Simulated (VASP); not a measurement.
Input of a VASP 6.6.1 run:

The input INCAR:

```
  PREC = Accurate
  ENCUT = 700
  EDIFF = 1E-6
  ISMEAR = 0
  SIGMA = 0.1
  LREAL = False
  LASPH = True
  NELM = 200
  ALGO = Normal
  ISIF = 2
  LWAVE = False
  LCHARG = True
  ISPIN = 2
  MAGMOM = 2.74 0 0
  LORBIT = 11
  LMAXMIX = 4
  GGA = PE
  LELF = True
  LVHAR = True
  NBANDS = 24
  GGA_COMPAT = False
```

File KPOINTS:

```
Automatic mesh
0
Gamma
  3 3 3
```

POSCAR

```
MnO2
1.0
    1.4284348394      0.8247072390      4.5839315268
   -1.4284348394      0.8247072390      4.5839315268
    0.0000000000     -1.6494144781      4.5839315268
Mn O
1 2
Direct
    0.0000000000      0.0000000000      0.0000000000
    0.2643644900      0.2643644900      0.2643644900
    0.7356355100      0.7356355100      0.7356355100
```

Potentials or basis: VASP PAW PBE potentials, release 64 (Mn_sv, O).

The run is started by

```sh
$ cat potpaw_PBE.64/Mn_sv/POTCAR potpaw_PBE.64/O/POTCAR > POTCAR
$ mpirun -np 1 vasp_std > vasp.out
```

**Question.** What does it give for the net moment?

**Answer.** 3.00 μB per cell.

**Question.** Estimate the pressure.

**Answer.** 5.0 GPa.

**Question.** Estimate the largest force.

**Answer.** 0.249 eV/Å.

Stress tensor (GPa, compression positive):
```
5.31 0.00 0.00
0.00 5.31 0.00
0.00 0.00 4.23
```

Caveat: the k points lie up to 0.86 Å⁻¹ apart, too coarse for converged energies, forces and pressures; a cell with one magnetic atom can't hold antiferromagnetic order, which such compounds often take.

The PBE single point behind this (3 atoms in its input) took 63 s on one MPI rank of AMD EPYC 7R13 (Zen 3). The host was shared with other jobs.
